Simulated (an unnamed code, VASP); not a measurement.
LuH2Cl3O in VASP and in the unnamed code

```
Lu Cl O H
1.0
    11.87000    0.00000    0.00000
     0.00000   12.43000    0.00000
     0.00000    0.00000   12.43000
Lu Cl O H
1 3 1 2
Direct
  0.52546 0.45946 0.54026
  0.62114 0.60376 0.63745
  0.37911 0.36203 0.63770
  0.62114 0.36227 0.39597
  0.41766 0.56831 0.43141
  0.38528 0.63770 0.45179
  0.38528 0.54793 0.36203
```

Alike in both runs: task single point; functional PBE; k mesh 1 × 1 × 1; occupations gaussian, width 0.01 eV; no spin polarisation.

|  | VASP | unnamed code |
| --- | --- | --- |
| version | VASP 6.6.1 | unnamed code |
| potentials or method | VASP PAW PBE potentials, release 64 (Lu, Cl, O_h, H_h) | scalar-relativistic, plane waves, PAW |
| plane-wave cutoff (eV) | 1000 | 420 |
| valence electrons in the cell | 54 | 54 |

The unnamed code gave:

| Property | Result |
| --- | --- |
| gap on the k mesh at the Fermi level (eV) | 4.61 |
| rms of the force components (eV/Å) | 0.165 |

Task: What did VASP give for the same quantities?

Result: gap on the k mesh at the Fermi level (eV): 4.61; rms of the force components (eV/Å): 0.156.

Atom by atom the forces differ by 0.020 eV/Å (rms over components).

Neither program's run includes spin-orbit coupling.

Time and hardware:

- unnamed code: 4.8 s of wall time on 2 threads of an Intel Xeon Platinum 8488C (Sapphire Rapids), started by `dft run input.yaml --threads 2 --pin off --max-ram 5120MiB --backend cpu --events-out ev --progress --plain --runs-dir out`.

Each time is that of a single run on a host shared with other jobs, which can slow it. A run may also have computed things that aren't shown. The unnamed code was a development build. These times show the scale of the cost.
